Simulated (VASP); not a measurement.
# AlN (P6_3mc) in VASP: single point with PBE0

Aim: the single point of AlN with PBE0.

All numbers are computed with VASP 6.6.1; they aren't measurements. Logs are shortened: lines on timing, memory, paths and dates and some standing lists are left out, and cuts for length are marked.

### Step 1. The cell of the first run

Symmetry: P6_3mc, No. 186, hexagonal system. Conventional cell: a = 3.097 Å, b = 3.097 Å, c = 10.034 Å, α = 90.00°, β = 90.00°, γ = 120.00°. Within 2.5 Å of Al (site symmetry 3m) lie 4 N at 1.89 to 1.90 Å. Within 2.5 Å of Al (site symmetry 3m) lie 4 N at 1.89 Å. Within 2.5 Å of N (site symmetry 3m) lie 4 Al at 1.89 to 1.90 Å. N (site symmetry 3m) has 4 Al at 1.89 Å within 2.5 Å.

### Step 2. Single point, PBE0

File POSCAR:

```
AlN
1.0
    3.0971630264      0.0000000000      0.0000000000
   -1.5485815132      2.6822218605      0.0000000000
    0.0000000000      0.0000000000     10.0339432529
Al N
4 4
Direct
    0.0000000000      0.0000000000     -0.0012654039
    0.3333333333      0.6666666667      0.2498392880
    0.0000000000      0.0000000000      0.4987345961
    0.6666666667      0.3333333333      0.7498392880
    0.0000000000      0.0000000000      0.1882105907
    0.3333333333      0.6666666667      0.4382155251
    0.0000000000      0.0000000000      0.6882105907
    0.6666666667      0.3333333333      0.9382155251
```

File INCAR.step1:

```
PREC = Accurate
ENCUT = 520
EDIFF = 1E-5
ISMEAR = 0
SIGMA = 0.01
LREAL = F
LASPH = T
NELM = 60
ALGO = Normal
ISIF = 2
LWAVE = T
LCHARG = F
NBANDS = 26
GGA = PE
```

File INCAR.step2:

```
PREC = Accurate
ENCUT = 520
EDIFF = 1E-7
ISMEAR = 0
SIGMA = 0.01
LREAL = F
LASPH = T
NELM = 60
ALGO = Normal
ISIF = 2
LWAVE = F
LCHARG = F
GGA = PE
LHFCALC = T
AEXX = 0.25
PRECFOCK = Fast
NBANDS = 26
ISTART = 1
```

File KPOINTS:

```
regular mesh
0
Gamma
  6 6 2
```

Potentials or basis: VASP PAW PBE potentials, release 64 (Al, N).

Launch:

```console
cat potpaw_PBE.64/Al/POTCAR potpaw_PBE.64/N/POTCAR > POTCAR
cp INCAR.step1 INCAR
mpirun -np 1 vasp_std > vasp.out
cp INCAR.step2 INCAR
mpirun -np 1 vasp_std > vasp.out
```

OUTCAR:

```text
PREC = Accurate
   ENCUT = 520
   EDIFF = 1E-7
   ISMEAR = 0
   LREAL = F
   LASPH = T
   NELM = 60
   ISIF = 2
   GGA = PE
   LHFCALC = T
   AEXX = 0.25
   PRECFOCK = Fast
   ISTART = 1

 ion  position               nearest neighbor table
   1  0.000  0.000  0.999-   8 1.89   8 1.89   8 1.89   5 1.90   4 3.07   4 3.07   4 3.07   2 3.09
                             2 3.09   2 3.09
   2  0.333  0.667  0.250-   6 1.89   5 1.89   5 1.89   5 1.89   3 3.07   3 3.07   3 3.07   1 3.09
                             1 3.09   1 3.09
   3  0.000  0.000  0.499-   6 1.89   6 1.89   6 1.89   7 1.90   2 3.07   2 3.07   2 3.07   4 3.09
                             4 3.09   4 3.09
   4  0.667  0.333  0.750-   8 1.89   7 1.89   7 1.89   7 1.89   1 3.07   1 3.07   1 3.07   3 3.09
                             3 3.09   3 3.09
   5  0.000  0.000  0.188-   2 1.89   2 1.89   2 1.89   1 1.90
   6  0.333  0.667  0.438-   3 1.89   3 1.89   3 1.89   2 1.89
   7  0.000  0.000  0.688-   4 1.89   4 1.89   4 1.89   3 1.90
   8  0.667  0.333  0.938-   1 1.89   1 1.89   1 1.89   4 1.89

  LATTYP: Found a hexagonal cell.
 ALAT       =     3.0971630264
 C/A-ratio  =     3.2397207274

  Lattice vectors:

 A1 = (   3.0971630264,   0.0000000000,   0.0000000000)
 A2 = (  -1.5485815132,   2.6822218605,   0.0000000000)
 A3 = (   0.0000000000,   0.0000000000,  10.0339432529)

Analysis of symmetry for initial positions (statically):
=====================================================================
 Subroutine PRICEL returns:
 Original cell was already a primitive cell.

 Routine SETGRP: Setting up the symmetry group for a
 hexagonal supercell.

 Subroutine GETGRP returns: Found 12 space group operations
 (whereof  6 operations were pure point group operations)
 out of a pool of 24 trial point group operations.

The static configuration has the point symmetry C_3v.
 The point group associated with its full space group is C_6v.

Analysis of symmetry for dynamics (positions and initial velocities):
=====================================================================
 Subroutine PRICEL returns:
 Original cell was already a primitive cell.

 Routine SETGRP: Setting up the symmetry group for a
 hexagonal supercell.

 Subroutine GETGRP returns: Found 12 space group operations
 (whereof  6 operations were pure point group operations)
 out of a pool of 24 trial point group operations.

The dynamic configuration has the point symmetry C_3v.
 The point group associated with its full space group is C_6v.

 Subroutine INISYM returns: Found 12 space group operations
 (whereof  6 operations are pure point group operations),
 and found     1 'primitive' translations

----------------------------------------------------------------------------------------

                                     Primitive cell

  volume of cell :      83.3548

  direct lattice vectors                    reciprocal lattice vectors
     3.097163026  0.000000000  0.000000000     0.322876126  0.186412618  0.000000000
    -1.548581513  2.682221860  0.000000000     0.000000000  0.372825237  0.000000000
     0.000000000  0.000000000 10.033943253     0.000000000  0.000000000  0.099661716

  length of vectors
     3.097163026  3.097163026 10.033943253     0.372825237  0.372825237  0.099661716

  position of ions in fractional coordinates (direct lattice)
     0.000000000  0.000000000  0.998734596
     0.333333333  0.666666667  0.249839288
     0.000000000  0.000000000  0.498734596
     0.666666667  0.333333333  0.749839288
     0.000000000  0.000000000  0.188210591
     0.333333333  0.666666667  0.438215525
     0.000000000  0.000000000  0.688210591
     0.666666667  0.333333333  0.938215525

  ion indices of the primitive-cell ions
   primitive index   ion index
                 1           1
                 2           2
                 3           3
                 4           4
                 5           5
                 6           6
                 7           7
                 8           8

----------------------------------------------------------------------------------------

 KPOINTS: regular mesh

Automatic generation of k-mesh.
 Grid dimensions read from file:
 generate k-points for:    6    6    2

 Generating k-lattice:

  Cartesian coordinates                     Fractional coordinates (reciprocal lattice)
     0.053812688  0.031068770  0.000000000     0.166666667 -0.000000000  0.000000000
     0.000000000  0.062137539  0.000000000     0.000000000  0.166666667  0.000000000
     0.000000000  0.000000000  0.049830858     0.000000000  0.000000000  0.500000000

  Length of vectors
     0.062137539  0.062137539  0.049830858

  Shift w.r.t. Gamma in fractional coordinates (k-lattice)
     0.000000000  0.000000000  0.000000000

 Subroutine IBZKPT returns following result:
 ===========================================

 Found     14 irreducible k-points:

 Following reciprocal coordinates:
            Coordinates               Weight
  0.000000  0.000000  0.000000      1.000000
  0.166667  0.000000  0.000000      6.000000
  0.333333  0.000000  0.000000      6.000000
  0.500000  0.000000  0.000000      3.000000
  0.166667  0.166667  0.000000      6.000000
  0.333333  0.166667  0.000000     12.000000
  0.333333  0.333333  0.000000      2.000000
  0.000000  0.000000  0.500000      1.000000
  0.166667  0.000000  0.500000      6.000000
  0.333333  0.000000  0.500000      6.000000
  0.500000  0.000000  0.500000      3.000000
  0.166667  0.166667  0.500000      6.000000
  0.333333  0.166667  0.500000     12.000000
  0.333333  0.333333  0.500000      2.000000
   k-points           NKPTS =     14   k-points in BZ     NKDIM =     72   number of bands    NBANDS=     26
   number of dos      NEDOS =    301   number of ions     NIONS =      8
   total plane-waves  NPLWV =  46080
   dimension x,y,z NGX =    24 NGY =   24 NGZ =   80
   dimension x,y,z NGXF=    48 NGYF=   48 NGZF=  160
   ions per type =               4   4
   NGX,Y,Z   is equivalent  to a cutoff of  12.88, 12.88, 13.25 a.u.
   NGXF,Y,Z  is equivalent  to a cutoff of  25.76, 25.76, 26.51 a.u.
 SYSTEM =  unknown system
   PREC   = accura    normal or accurate (medium, high low for compatibility)
   ISTART =      1    job   : 0-new  1-cont  2-samecut
   ICHARG =      0    charge: 1-file 2-atom 10-const
   ISPIN  =      1    spin polarized calculation?
   LNONCOLLINEAR =      F non collinear calculations
   LSORBIT =      F    spin-orbit coupling
   LASPH  =      T    aspherical Exc in radial PAW
   ENCUT  =  520.0 eV  38.22 Ry    6.18 a.u.   5.76  5.76 18.66*2*pi/ulx,y,z
   NELM   =     60;   NELMIN=  2; NELMDL=  0     # of ELM steps
   EDIFF  = 0.1E-06   stopping-criterion for ELM
   LREAL  =      F    real-space projection
   EDIFFG = 0.1E-05   stopping-criterion for IOM
   NSW    =      0    number of steps for IOM
   IBRION =     -1    ionic relax: 0-MD 1-quasi-New 2-CG
   NFREE  =      0    steps in history (QN), initial steepest desc. (CG)
   ISIF   =      2    stress and relaxation
   ISYM   =      3    0-nonsym 1-usesym 2-fastsym
   POTIM  = 0.5000    time-step for ionic-motion
   TEBEG  =    0.0;   TEEND  =   0.0 temperature during run
   PSTRESS=    0.0 pullay stress
   NELECT =      32.0000    total number of electrons
   NUPDOWN=      -1.0000    fix difference up-down
   EMIN   =  10.00;   EMAX   =-10.00  energy-range for DOS
   EFERMI =   0.00;   METHOD = LEGACY
   ISMEAR =     0;   SIGMA  =   0.01  broadening in eV -4-tet -1-fermi 0-gaus
   EFERMI_NEDOS =   21; number of points for ismear=-14 and -15
   IALGO  =     38    algorithm
   IMIX   =      1    mixing-type and parameters
     AMIX     =   0.40;   BMIX     =  1.00
     AMIX_MAG =   1.60;   BMIX_MAG =  1.00
  volume/ion in A,a.u.               =      10.42        70.31
  Fermi-wavevector in a.u.,A,eV,Ry     =   1.189820  2.248434 19.261390  1.415672
  Thomas-Fermi vector in A             =   2.325919
   LORBIT       =      0    0 simple, 1 ext, 2 COOP (PROOUT), +10 PAW based schemes
   GGA     = PE    functional components
   LHFCALC =     T    Hartree Fock is set to
   PRECFOCK=fast      Normal, Fast or Accurate (Low or Medium for compatibility)
   ENCUT4O =  -1.0   cutoff for four orbital integrals eV
   NKREDX  =     1    reduce k-point grid by
   NKREDY  =     1    reduce k-point grid by
   NKREDZ  =     1    reduce k-point grid by
   AEXX    =    0.2500 exact exchange contribution
   HFSCREEN=    0.0000 screening length (either q_TF or 0.3 A-1)
   HFSCREENC=   0.0000 screening length for correlation (either q_TF or 0.3 A-1)
   ENCUTFOCK=  -1.0 apply spherical cutoff to Coloumb kernel
   IVDW    =     0    specifies the selected vdW correction
   LEPSILON=     F    determine dielectric tensor
   LRPA    =     F    only Hartree local field effects (RPA)
 non-spin polarized calculation
 Gauss-broadening in eV      SIGMA  =   0.01
  energy-cutoff  :      520.00
  volume of cell :       83.35
 maximum number of plane-waves:      2254
 NGX is ok and might be reduce to    24

 number of electron      31.9999996 magnetization

 Free energy of the ion-electron system (eV)
  ---------------------------------------------------
  ext. energy  EPLUGINS =         0.00000000
  ---------------------------------------------------
  free energy    TOTEN  =       -73.37781736 eV

  energy without entropy =      -73.37781736  energy(sigma->0) =      -73.37781736

 E-fermi :   4.8266     XC(G=0):  -8.6053

 val. band max:        4.7529954555   @ k =   0.0000   0.0000   0.0000
 cond. band min:      10.8094678471   @ k =   0.5000   0.0000   0.0000
 fundamental gap:      6.0564723916
 Fermi energy:         4.8265877219

 k-point     1 :       0.0000    0.0000    0.0000
  band No.  band energies     occupation
      1     -11.8640      2.00000
      2     -10.9529      2.00000
      3     -10.9151      2.00000
      4      -9.6281      2.00000
      5      -1.7111      2.00000
      6       1.1448      2.00000
[... 18 lines left out ...]
     25      18.2356      0.00000
     26      18.8847      0.00000
[... 354 lines left out ...]
      4      -9.1376      2.00000
      5      -0.4037      2.00000
      6      -0.4037      2.00000
[... 18 lines left out ...]
     25      19.4177      0.00000
     26      19.4180      0.00000

------------------------ aborting loop because EDIFF is reached ----------------------------------------

  FORCE on cell =-STRESS in cart. coord.  units (eV):
  Direction    XX          YY          ZZ          XY          YZ          ZX
  --------------------------------------------------------------------------------------
  -------------------------------------------------------------------------------------
  Total       -0.4084515     -0.4084515     -0.4585469      0.0000000      0.0000000      0.0000000
  in kB       -7.8509218     -7.8509218     -8.8138147      0.0000000      0.0000000      0.0000000
  external PRESSURE =      -8.1718861 kB  Pullay stress =       0.0000000 kB

 VOLUME and BASIS-vectors are now :
 -----------------------------------------------------------------------------
  energy-cutoff  :      520.00
  volume of cell :       83.35
      direct lattice vectors                 reciprocal lattice vectors
     3.097163026  0.000000000  0.000000000     0.322876126  0.186412618  0.000000000
    -1.548581513  2.682221860  0.000000000     0.000000000  0.372825237  0.000000000
     0.000000000  0.000000000 10.033943253     0.000000000  0.000000000  0.099661716

 POSITION                                       TOTAL-FORCE (eV/Angst)
 -----------------------------------------------------------------------------------
      0.00000      0.00000     10.02125         0.000000      0.000000     -0.005904
     -0.00000      1.78815      2.50687        -0.000000      0.000000     -0.002445
      0.00000      0.00000      5.00427        -0.000000     -0.000000     -0.005904
      1.54858      0.89407      7.52384         0.000000      0.000000     -0.002445
      0.00000      0.00000      1.88849         0.000000     -0.000000      0.004227
     -0.00000      1.78815      4.39703        -0.000000      0.000000      0.004123
      0.00000      0.00000      6.90547         0.000000      0.000000      0.004227
      1.54858      0.89407      9.41400         0.000000      0.000000      0.004123
 -----------------------------------------------------------------------------------
    total drift:                               -0.000000      0.000000     -0.000378

  FREE ENERGIE OF THE ION-ELECTRON SYSTEM (eV)
  ---------------------------------------------------
  free  energy   TOTEN  =       -73.3778173570 eV

  energy  without entropy=      -73.3778173570  energy(sigma->0) =      -73.37781736
```

Wall time 29 min (1 thread of AMD EPYC 7R13 (Zen 3), shared host); peak memory 0.2 GiB.

Results:

| Quantity | Value |
| --- | --- |
| Free energy | -73.3778 eV |
| Pressure | -0.8 GPa |
| Largest force | 0.006 eV/Å |
| Band gap on the k mesh | 6.06 eV (least direct gap 6.30 eV) |

Forces on the atoms (eV/Å):
```
Al   0.000  0.000 -0.006
Al   0.000  0.000 -0.002
Al   0.000  0.000 -0.006
Al   0.000  0.000 -0.002
N    0.000  0.000  0.004
N    0.000  0.000  0.004
N    0.000  0.000  0.004
N    0.000  0.000  0.004
```

Caveat: the PAW data sets were made with another functional, which shifts forces and pressure a little.
